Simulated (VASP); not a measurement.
Write the native input for VASP 6.6.1 that does the following.

- Task: single point
- Functional: PBE
- Dispersion: D3(BJ)
- Potentials or basis: VASP PAW PBE potentials, release 64 (Cd, Te, H)
- Cutoff: 400 eV
- k mesh: 6 × 6 × 1
- Occupations: gaussian, width 0.05 eV
- Spin: no spin polarisation
- Dipole correction: yes
- Further INCAR settings: ALGO = Normal; EDIFF = 1e-06; NBANDS = 18; ISYM = 0; NELMDL = -8

The structure of CdTeH2 lies in POSCAR:

```
CdTeH2
1.0
    4.6795477151      0.0000000000      0.0000000000
   -2.3397738575      4.0526071995      0.0000000000
    0.0000000000      0.0000000000     18.5299487853
Cd Te H
1 1 2
Direct
    0.3333333333      0.6666666667      0.2444663414
    0.6666666667      0.3333333333      0.2158667596
   -0.1140623745      0.1140623745      0.3032900334
    0.1140623745     -0.1140623745      0.3032900334
```

These files were run (other wordings do the same):

INCAR

```
PREC     = Accurate       # precision mode
ENCUT    = 400            # plane-wave cutoff, eV
EDIFF    = 1E-6           # SCF threshold, eV
ISMEAR   = 0              # smearing method
SIGMA    = 0.05           # smearing width, eV
LREAL    = False          # projectors in reciprocal space
LASPH    = True           # aspherical terms in the spheres
NELM     = 120            # most SCF steps
ALGO     = Normal         # electronic algorithm
ISIF     = 2              # what is computed and relaxed
LWAVE    = False          # write WAVECAR
LCHARG   = False          # write CHGCAR
LDIPOL   = True         
IDIPOL   = 3            
DIPOL    = 0.5 0.5 0.267
GGA      = PE             # functional
IVDW     = 12             # dispersion correction
ISYM     = 0            
NBANDS   = 18             # bands
GGA_COMPAT= False        
NELMDL   = -8
```

KPOINTS

```
regular mesh
0
Gamma
  6 6 1
```

Potentials or basis: VASP PAW PBE potentials, release 64 (Cd, Te, H).

Command:

```sh
$ cat potpaw_PBE.64/Cd/POTCAR potpaw_PBE.64/Te/POTCAR potpaw_PBE.64/H/POTCAR > POTCAR
$ mpirun -np 1 vasp_std > vasp.out
```

It gave:

The largest force is 1.449 eV/Å and the band gap on the k mesh is 0.40 eV (least direct gap 0.77 eV). The dispersion energy per atom is -0.119 eV.

Caveat: spin-orbit coupling is left out, which moves the levels of the heavy elements.

Run time: 2.7 min on 1 thread of Intel(R) Xeon(R) 6975P-C (Granite Rapids), with other jobs on the host, peak memory 0.4 GiB.
